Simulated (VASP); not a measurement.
Crystal: Mg2ZnTeS2.

```xyz
6
Lattice="4.4742 0.0000 0.0000 0.0000 4.4742 0.0000 0.0000 0.0000 5.7435" Properties=species:S:1:pos:R:3 pbc="T T T"
Mg    2.2371    2.2371    1.6013
Mg    2.2371    2.2371    4.1422
Zn    0.0000    0.0000    0.0000
Te    0.0000    0.0000    2.8717
S     0.0000    2.2371    0.0000
S     2.2371    0.0000    0.0000
```

The cell was generated, and may not be a known phase.

```yaml
Program: VASP 6.6.1
Task: relaxation of cell and atoms
Functional: PBE
Potentials_or_basis: VASP PAW PBE potentials, release 64 (Mg, Zn, Te, S)
Cutoff: 600 eV
k_mesh: 3 × 3 × 2
Occupations: gaussian, width 0.15 eV
Spin: no spin polarisation
```

At the start: pressure 10.3 GPa; volume 19.16 Å³/atom.

**Question.** Where does the relaxation end?

**Answer.** Over 7 steps the energy falls by 170.8 meV/atom and the volume is 23.16 Å³/atom (+20.8 %); space group P4/mmm (No. 123, to 0.1 Å) before and after.

Step by step:
```tsv
step	energy change (eV)	largest force (eV/Å)	pressure (GPa)	volume (Å³)
1	0.0000	1.8717	10.27	114.98
2	-0.8077	0.9606	-1.18	136.62
3	-0.8086	0.9473	-1.42	137.39
4	-0.9232	0.6361	-0.21	135.45
5	-0.9693	0.3457	1.49	133.21
6	-1.0182	0.1573	0.36	136.98
7	-1.0251	0.0494	-0.16	138.93
```

Final structure:
```cif
data_structure
_symmetry_space_group_name_H-M 'P 1'
_symmetry_Int_Tables_number 1
_cell_length_a 4.6468
_cell_length_b 4.6468
_cell_length_c 6.4341
_cell_angle_alpha 90.000
_cell_angle_beta 90.000
_cell_angle_gamma 90.000
_cell_volume 138.93
loop_
_atom_site_label
_atom_site_type_symbol
_atom_site_fract_x
_atom_site_fract_y
_atom_site_fract_z
_atom_site_occupancy
Mg1 Mg 0.50000 0.50000 0.23119 1
Mg2 Mg 0.50000 0.50000 0.76881 1
Zn1 Zn 0.00000 0.00000 0.00000 1
Te1 Te 0.00000 0.00000 0.50000 1
S1 S 0.00000 0.50000 0.00000 1
S2 S 0.50000 0.00000 0.00000 1
```

Caveat: the k points lie up to 0.49 Å⁻¹ apart in the final cell; the volume moved by over 15 % at a fixed basis, so the end points are rough; the relaxation stopped at a loose force limit of 0.08 eV/Å, so its end isn't a converged minimum.

Cost: the PBE cell relaxation behind this (6 atoms in its input) took 2.4 min of wall time on one MPI rank of Intel Xeon (Emerald Rapids). Launch command: `mpirun -np 1 vasp_std > vasp.out`. The host was shared with other jobs.
